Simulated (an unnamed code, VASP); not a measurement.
Sc in VASP and in the unnamed code

```
CELL_PARAMETERS angstrom
3.22691 0.00000 0.00000
-1.61345 2.79458 0.00000
0.00000 0.00000 5.00943
ATOMIC_POSITIONS crystal
Sc 0.33333 0.66667 0.25000
Sc 0.66667 0.33333 0.75000
```

Alike in both runs: task single point; functional LDA; k mesh 9 × 9 × 5; occupations fermi-dirac, width 0.1 eV; no spin polarisation.

|  | VASP | unnamed code |
| --- | --- | --- |
| version | VASP 6.6.1 | unnamed code |
| potentials or method | VASP PAW LDA potentials, release 64 (Sc_sv), cutoff 500 eV | plane waves (420 eV) with PAW, scalar-relativistic |
| valence electrons in the cell | 22 | 22 |

```csv
,VASP,unnamed code,unnamed code less VASP
pressure (GPa),0.1,0.0,-0.08
```

LDA's correlation is that of Perdew and Zunger in VASP and of Perdew and Wang (1992) in the unnamed code.

How long it took:

|  | VASP | unnamed code |
| --- | --- | --- |
| wall time | not given | 0.81 s |
| run on | 1 core | 2 threads |
| processor | AMD EPYC 7R43 (Zen 3) | Arm Neoverse V2 |
| launch command | `mpirun -np 1 vasp_std > vasp.out` | `dft run input.yaml --threads 2 --pin off --max-ram 5120MiB --backend cpu --events-out ev --progress --plain --runs-dir out` |

Each run was timed once on a shared host, so it is rough. A time includes anything else that the run computed. The unnamed code was a development build.
